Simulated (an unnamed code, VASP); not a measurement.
**One calculation of Sn, two programs**

File INCAR:

```
  PREC = Accurate
  ENCUT = 520
  EDIFF = 1E-6
  ISMEAR = 1
  SIGMA = 0.3
  LREAL = False
  LASPH = True
  NELM = 80
  ALGO = Normal
  ISIF = 2
  LWAVE = False
  LCHARG = True
  GGA = PE
  LELF = True
  LVHAR = True
  NBANDS = 21
```

The input KPOINTS:

```
regular mesh
0
Gamma
  11 11 8
```

POSCAR

```
Sn
1.0
   -2.9773321013      2.9790067394      1.6030901642
    2.9790067394     -2.9773321013      1.6030901642
    2.9770686044      2.9770686044     -1.6000204610
Sn
2
Direct
    0.0000231878      0.9999768122      0.0000000000
    0.7499768122      0.2500231878      0.5000000000
```

Input for the unnamed code:

```yaml
crystal:
  lattice:
    - [-2.9773321013, 2.9790067394, 1.6030901642]
    - [2.9790067394, -2.9773321013, 1.6030901642]
    - [2.9770686044, 2.9770686044, -1.600020461]
  atoms:
    - { symbol: Sn, position: [2.31878e-05, 0.9999768122, 0.0] }
    - { symbol: Sn, position: [0.7499768122, 0.2500231878, 0.5] }
hamiltonian:
  xc: pbe
  pseudopotentials:
    kind: paw
    paw:
      Sn: "pseudopotentials/Sn.paw"
basis:
  ecutwfc: 420
  fft_grid_basis: typed
kpoints:
  mp_grid: { grid: [11, 11, 8], shift: [0, 0, 0] }
magnetization:
  spin_polarized: false
scf:
  occupations: { method: methfessel_paxton, width: 0.3 }
  lower_state_search: "off"
output:
  stress: true
  write_density: true
  write_potential: true
  elf: true
  volumetric_format: npy
```

Alike in both runs: task single point; functional PBE; k mesh 11 × 11 × 8; occupations methfessel-paxton of order 1, width 0.3 eV; no spin polarisation.

|  | VASP | unnamed code |
| --- | --- | --- |
| version | VASP 6.6.1 | unnamed code |
| potentials or method | VASP PAW PBE potentials, release 64 (Sn_d) | plane waves (420 eV) with PAW, scalar-relativistic |
| plane-wave cutoff (eV) | 520 | 420 |
| valence electrons in the cell | 28 | 28 |

```tsv
	VASP	unnamed code	unnamed code less VASP
pressure (GPa)	-0.1	-0.1	+0.04
```

With one functional, cell and mesh, what is left measures potentials, basis and numerics.

Cost of the runs:

|  | unnamed code | VASP |
| --- | --- | --- |
| wall time | 25 s | not given |
| run on | 1 thread | 1 core |
| processor | Intel Xeon Platinum 8259CL (Skylake/Cascade Lake) | Intel Xeon 8259CL |
| launch command | `dft run input.yaml --threads 1 --pin off --max-ram 3584MiB --backend cpu --events-out ev --progress --plain --runs-dir out` | `mpirun -np 1 vasp_std > vasp.out` |

Each time is that of a single run on a shared host, so it is rough. A run may also have computed things that aren't shown. The unnamed code was a development build. These times show the scale of the cost.
